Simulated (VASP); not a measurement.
# Cu8O in VASP: relaxation of the atoms with PBEsol

Aim: the relaxation of the atoms of Cu8O with PBEsol.

Everything below comes from runs of VASP 6.6.1. Logs are shortened: lines on timing, memory, paths and dates and some standing lists are left out, and cuts for length are marked.

## 1. The cell of the first run

The cell holds a slab with vacuum, 9 atoms: a = 2.520 Å, b = 2.520 Å, c = 33.412 Å, α = 90.00°, β = 90.00°, γ = 120.00°.

## 2. Relaxation of the atoms, PBEsol

Input file INCAR:

```
SYSTEM = Cu8O
PREC     = Accurate       ! precision mode
ENCUT    = 520            ! plane-wave cutoff, eV
EDIFF    = 1E-6           ! SCF threshold, eV
ISMEAR   = 0              ! smearing method
SIGMA    = 0.1            ! smearing width, eV
LREAL    = .FALSE.        ! projectors in reciprocal space
LASPH    = .TRUE.         ! aspherical terms in the spheres
NELM     = 100            ! most SCF steps
ALGO     = Fast           ! electronic algorithm
ISIF     = 2              ! what is computed and relaxed
LWAVE    = .FALSE.        ! write WAVECAR
LCHARG   = .FALSE.        ! write CHGCAR
LDIPOL   = .TRUE.       
IDIPOL   = 3            
DIPOL    = 0.5 0.5 0.498
GGA      = PS             ! functional
IBRION   = 2              ! ionic algorithm
NSW      = 90             ! ionic steps
EDIFFG   = -0.03          ! ionic threshold
KPAR     = 4
```

Input file KPOINTS:

```
Automatic mesh
0
G
  12 12 1
  0 0 0
```

Input file POSCAR:

```
Cu8O
1.0
    2.5197984290      0.0000000000      0.0000000000
   -1.2598992145      2.1822094519      0.0000000000
    0.0000000000      0.0000000000     33.4116958574
Cu O
8 1
Selective dynamics
Direct
    0.3333333333      0.6666666667      0.2544019326  F F F
    0.0000000000      0.0000000000      0.3160214835  F F F
    0.6666666667      0.3333333333      0.3776410345  F F F
    0.0000000000      0.0000000000      0.4392605854  F F F
    0.3333333333      0.6666666667      0.5007879385  T T T
    0.0000000000      0.0000000000      0.5621474147  T T T
    0.6666666667      0.3333333333      0.6232999089  T T T
    0.0000000000      0.0000000000      0.6844853628  T T T
    0.3333333333      0.6666666667      0.7251896720  T T T
```

Potentials or basis: VASP PAW PBE potentials, release 64 (Cu, O).

On the command line:

```bash
$ cat potpaw_PBE.64/Cu/POTCAR potpaw_PBE.64/O/POTCAR > POTCAR
$ mpirun -np 4 vasp_std > vasp.out
```

OUTCAR:

```text
SYSTEM = Cu8O
   PREC = Accurate
   ENCUT = 520
   EDIFF = 1E-6
   ISMEAR = 0
   LREAL = .FALSE.
   LASPH = .TRUE.
   NELM = 100
   ISIF = 2
   GGA = PS
   IBRION = 2
   NSW = 90
   EDIFFG = -0.03

 ion  position               nearest neighbor table
   1  0.333  0.667  0.254-   2 2.52   2 2.52   2 2.52
   2  0.000  0.000  0.316-   1 2.52   1 2.52   1 2.52   3 2.52   3 2.52   3 2.52
   3  0.667  0.333  0.378-   4 2.52   4 2.52   4 2.52   2 2.52   2 2.52   2 2.52
   4  0.000  0.000  0.439-   5 2.52   5 2.52   5 2.52   3 2.52   3 2.52   3 2.52
   5  0.333  0.667  0.501-   6 2.51   6 2.51   6 2.51   4 2.52   4 2.52   4 2.52
   6  0.000  0.000  0.562-   7 2.51   7 2.51   7 2.51   5 2.51   5 2.51   5 2.51
   7  0.667  0.333  0.623-   6 2.51   6 2.51   6 2.51   8 2.51   8 2.51   8 2.51
   8  0.000  0.000  0.684-   9 1.99   9 1.99   9 1.99   7 2.51   7 2.51   7 2.51
   9  0.333  0.667  0.725-   8 1.99   8 1.99   8 1.99

  LATTYP: Found a hexagonal cell.
 ALAT       =     2.5197984290
 C/A-ratio  =    13.2596700882

  Lattice vectors:

 A1 = (   2.5197984290,   0.0000000000,   0.0000000000)
 A2 = (  -1.2598992145,   2.1822094519,   0.0000000000)
 A3 = (   0.0000000000,   0.0000000000,  33.4116958574)

Analysis of symmetry for initial positions (statically):
=====================================================================
 Subroutine PRICEL returns:
 Original cell was already a primitive cell.

 Routine SETGRP: Setting up the symmetry group for a
 hexagonal supercell.

 Subroutine GETGRP returns: Found  6 space group operations
 (whereof  6 operations were pure point group operations)
 out of a pool of 24 trial point group operations.

The static configuration has the point symmetry C_3v.

Analysis of symmetry for dynamics (positions and initial velocities):
=====================================================================
 Subroutine PRICEL returns:
 Original cell was already a primitive cell.

 Routine SETGRP: Setting up the symmetry group for a
 hexagonal supercell.

 Subroutine GETGRP returns: Found  6 space group operations
 (whereof  6 operations were pure point group operations)
 out of a pool of 24 trial point group operations.

The dynamic configuration has the point symmetry C_3v.

Analysis of constrained symmetry for selective dynamics:
=====================================================================
 Subroutine PRICEL returns:
 Original cell was already a primitive cell.

 Routine SETGRP: Setting up the symmetry group for a
 hexagonal supercell.

 Subroutine GETGRP returns: Found  6 space group operations
 (whereof  6 operations were pure point group operations)
 out of a pool of 24 trial point group operations.

The constrained configuration has the point symmetry C_3v.

 Subroutine INISYM returns: Found  6 space group operations
 (whereof  6 operations are pure point group operations),
 and found     1 'primitive' translations

----------------------------------------------------------------------------------------

                                     Primitive cell

  volume of cell :     183.7218

  direct lattice vectors                    reciprocal lattice vectors
     2.519798429  0.000000000  0.000000000     0.396857141  0.229125577  0.000000000
    -1.259899215  2.182209452  0.000000000     0.000000000  0.458251154  0.000000000
     0.000000000  0.000000000 33.411695857     0.000000000  0.000000000  0.029929639

  length of vectors
     2.519798429  2.519798429 33.411695857     0.458251154  0.458251154  0.029929639

  position of ions in fractional coordinates (direct lattice)
     0.333333333  0.666666667  0.254401933
     0.000000000  0.000000000  0.316021484
     0.666666667  0.333333333  0.377641035
     0.000000000  0.000000000  0.439260585
     0.333333333  0.666666667  0.500787938
     0.000000000  0.000000000  0.562147415
     0.666666667  0.333333333  0.623299909
     0.000000000  0.000000000  0.684485363
     0.333333333  0.666666667  0.725189672

  ion indices of the primitive-cell ions
   primitive index   ion index
                 1           1
                 2           2
                 3           3
                 4           4
                 5           5
                 6           6
                 7           7
                 8           8
                 9           9

----------------------------------------------------------------------------------------

 KPOINTS: Automatic mesh

Automatic generation of k-mesh.
 Grid dimensions read from file:
 generate k-points for:   12   12    1

 Generating k-lattice:

  Cartesian coordinates                     Fractional coordinates (reciprocal lattice)
     0.033071428  0.019093798  0.000000000     0.083333333 -0.000000000  0.000000000
     0.000000000  0.038187596  0.000000000     0.000000000  0.083333333  0.000000000
     0.000000000  0.000000000  0.029929639     0.000000000  0.000000000  1.000000000

  Length of vectors
     0.038187596  0.038187596  0.029929639

  Shift w.r.t. Gamma in fractional coordinates (k-lattice)
     0.000000000  0.000000000  0.000000000

 Subroutine IBZKPT returns following result:
 ===========================================

 Found     19 irreducible k-points:

 Following reciprocal coordinates:
            Coordinates               Weight
  0.000000  0.000000  0.000000      1.000000
  0.083333  0.000000  0.000000      6.000000
  0.166667  0.000000  0.000000      6.000000
  0.250000  0.000000  0.000000      6.000000
  0.333333  0.000000  0.000000      6.000000
  0.416667 -0.000000  0.000000      6.000000
[... 11 lines left out ...]
  0.333333  0.250000  0.000000     12.000000
  0.333333  0.333333  0.000000      2.000000
   k-points           NKPTS =     19   k-points in BZ     NKDIM =     19   number of bands    NBANDS=     56
   number of dos      NEDOS =    301   number of ions     NIONS =      9
   total plane-waves  NPLWV = 100000
   dimension x,y,z NGX =    20 NGY =   20 NGZ =  250
   dimension x,y,z NGXF=    40 NGYF=   40 NGZF=  500
   ions per type =               8   1
   NGX,Y,Z   is equivalent  to a cutoff of  13.20, 13.20, 12.44 a.u.
   NGXF,Y,Z  is equivalent  to a cutoff of  26.39, 26.39, 24.88 a.u.
 SYSTEM =  Cu8O
   PREC   = accura    normal or accurate (medium, high low for compatibility)
   ISTART =      0    job   : 0-new  1-cont  2-samecut
   ICHARG =      2    charge: 1-file 2-atom 10-const
   ISPIN  =      1    spin polarized calculation?
   LNONCOLLINEAR =      F non collinear calculations
   LSORBIT =      F    spin-orbit coupling
   LASPH  =      T    aspherical Exc in radial PAW
   ENCUT  =  520.0 eV  38.22 Ry    6.18 a.u.   4.69  4.69 62.12*2*pi/ulx,y,z
   NELM   =    100;   NELMIN=  2; NELMDL= -5     # of ELM steps
   EDIFF  = 0.1E-05   stopping-criterion for ELM
   LREAL  =      F    real-space projection
   EDIFFG = -.3E-01   stopping-criterion for IOM
   NSW    =     90    number of steps for IOM
   IBRION =      2    ionic relax: 0-MD 1-quasi-New 2-CG
   NFREE  =      1    steps in history (QN), initial steepest desc. (CG)
   ISIF   =      2    stress and relaxation
   ISYM   =      2    0-nonsym 1-usesym 2-fastsym
   POTIM  = 0.5000    time-step for ionic-motion
   TEBEG  =    0.0;   TEEND  =   0.0 temperature during run
   PSTRESS=    0.0 pullay stress
   NELECT =      94.0000    total number of electrons
   NUPDOWN=      -1.0000    fix difference up-down
   EMIN   =  10.00;   EMAX   =-10.00  energy-range for DOS
   EFERMI =   0.00;   METHOD = LEGACY
   ISMEAR =     0;   SIGMA  =   0.10  broadening in eV -4-tet -1-fermi 0-gaus
   EFERMI_NEDOS =   21; number of points for ismear=-14 and -15
   IALGO  =     68    algorithm
   IMIX   =      4    mixing-type and parameters
     AMIX     =   0.40;   BMIX     =  1.00
     AMIX_MAG =   1.60;   BMIX_MAG =  1.00
  volume/ion in A,a.u.               =      20.41       137.76
  Fermi-wavevector in a.u.,A,eV,Ry     =   1.309374  2.474359 23.326664  1.714461
  Thomas-Fermi vector in A             =   2.439978
   LORBIT       =      0    0 simple, 1 ext, 2 COOP (PROOUT), +10 PAW based schemes
   GGA     = PS    functional components
   LHFCALC =     F    Hartree Fock is set to
   AEXX    =    0.0000 exact exchange contribution
   IVDW    =     0    specifies the selected vdW correction
   LEPSILON=     F    determine dielectric tensor
   LRPA    =     F    only Hartree local field effects (RPA)
 conjugate gradient relaxation of ions
 non-spin polarized calculation
 RMM-DIIS sequential band-by-band and
 Gauss-broadening in eV      SIGMA  =   0.10
  energy-cutoff  :      520.00
  volume of cell :      183.72
 maximum number of plane-waves:      5021
 NGX is ok and might be reduce to    20

 dipolmoment           0.000000      0.000000     -0.076771 electrons x Angstroem

--------------------------------------- Ionic step        1  -------------------------------------------

 number of electron      94.0000035 magnetization

 Free energy of the ion-electron system (eV)
  ---------------------------------------------------
  ext. energy  EPLUGINS =         0.00000000
  ---------------------------------------------------
  free energy    TOTEN  =       -38.27092303 eV

  energy without entropy =      -38.23736929  energy(sigma->0) =      -38.25414616

------------------------ aborting loop because EDIFF is reached ----------------------------------------

  FORCE on cell =-STRESS in cart. coord.  units (eV):
  Direction    XX          YY          ZZ          XY          YZ          ZX
  --------------------------------------------------------------------------------------
  -------------------------------------------------------------------------------------
  Total        1.4048887      1.4048887     -1.4463813      0.0000000      0.0000000      0.0000000
  in kB       12.2515698     12.2515698    -12.6134130      0.0000000      0.0000000      0.0000000
  external PRESSURE =       3.9632422 kB  Pullay stress =       0.0000000 kB
[... 331 lines left out ...]
--------------------------------------- Ionic step        9  -------------------------------------------

 number of electron      94.0000023 magnetization

 dipolmoment           0.000000      0.000000      0.101546 electrons x Angstroem

 Free energy of the ion-electron system (eV)
  ---------------------------------------------------
  ext. energy  EPLUGINS =         0.00000000
  ---------------------------------------------------
  free energy    TOTEN  =       -38.39438213 eV

  energy without entropy =      -38.35900817  energy(sigma->0) =      -38.37669515

 E-fermi :   0.8477     XC(G=0):  -7.3735

 val. band max:        0.8456431124   @ k =   0.3333   0.1667   0.0000
 cond. band min:       0.8603822076   @ k =   0.5000   0.0000   0.0000
 fundamental gap:      0.0147390952
 Fermi energy:         0.8477419174

 k-point     1 :       0.0000    0.0000    0.0000
  band No.  band energies     occupation
      1     -18.5830      2.00000
      2      -8.6380      2.00000
      3      -8.2536      2.00000
      4      -7.6327      2.00000
      5      -6.8199      2.00000
      6      -6.0114      2.00000
[... 1110 lines left out ...]
     55       6.4277      0.00000
     56       6.7357      0.00000

------------------------ aborting loop because EDIFF is reached ----------------------------------------

 vacuum level on the upper side and lower side of the slab       (xc-potential included)         1.620        -1.669

  FORCE on cell =-STRESS in cart. coord.  units (eV):
  Direction    XX          YY          ZZ          XY          YZ          ZX
  --------------------------------------------------------------------------------------
  -------------------------------------------------------------------------------------
  Total        3.2848960      3.2848960     -0.1268935     -0.0000000     -0.0000000      0.0000000
  in kB       28.6464925     28.6464925     -1.1065966     -0.0000000     -0.0000000      0.0000000
  external PRESSURE =      18.7287961 kB  Pullay stress =       0.0000000 kB
[... 24 lines left out ...]
  FREE ENERGIE OF THE ION-ELECTRON SYSTEM (eV)
  ---------------------------------------------------
  free  energy   TOTEN  =       -38.3943821318 eV

  energy  without entropy=      -38.3590081721  energy(sigma->0) =      -38.37669515

 reached required accuracy - stopping structural energy minimisation

 vacuum level on the upper side and lower side of the slab         9.134         5.790
```

Wall time 21 min (4 MPI ranks of Oxide Virtual Turin-like, shared host); peak memory 0.39 GiB.

Results:

- Free energy: -38.3944 eV
- Energy gained by relaxing: 13.7 meV/atom
- Ionic steps: 9
- Band gap on the k mesh: zero (bands 47 and 48 overlap by 5.25 eV)

The path:
| step | energy change (eV) | largest force on free atoms (eV/Å) | pressure (GPa) |
| --- | --- | --- | --- |
| 1 | 0.0000 | 1.4765 | 0.40 |
| 2 | -0.1174 | 0.2929 | 1.52 |
| 3 | -0.1201 | 0.1977 | 1.78 |
| 4 | -0.1220 | 0.1100 | 1.81 |
| 5 | -0.1229 | 0.0782 | 1.84 |
| 6 | -0.1229 | 0.0828 | 1.85 |
| 7 | -0.1232 | 0.0427 | 1.82 |
| 8 | -0.1233 | 0.0385 | 1.81 |
| 9 | -0.1235 | 0.0293 | 1.87 |

Final structure:
```
CELL_PARAMETERS angstrom
2.51980 0.00000 0.00000
-1.25990 2.18221 0.00000
0.00000 0.00000 33.41170
ATOMIC_POSITIONS crystal
Cu 0.33333 0.66667 0.25440
Cu 0.00000 0.00000 0.31602
Cu 0.66667 0.33333 0.37764
Cu 0.00000 0.00000 0.43926
Cu 0.33333 0.66667 0.50070
Cu 0.00000 0.00000 0.56242
Cu 0.66667 0.33333 0.62401
Cu 0.00000 0.00000 0.68670
O 0.33333 0.66667 0.72253
```

Caveat: the PAW data sets were made with another functional, which shifts forces and pressure a little.
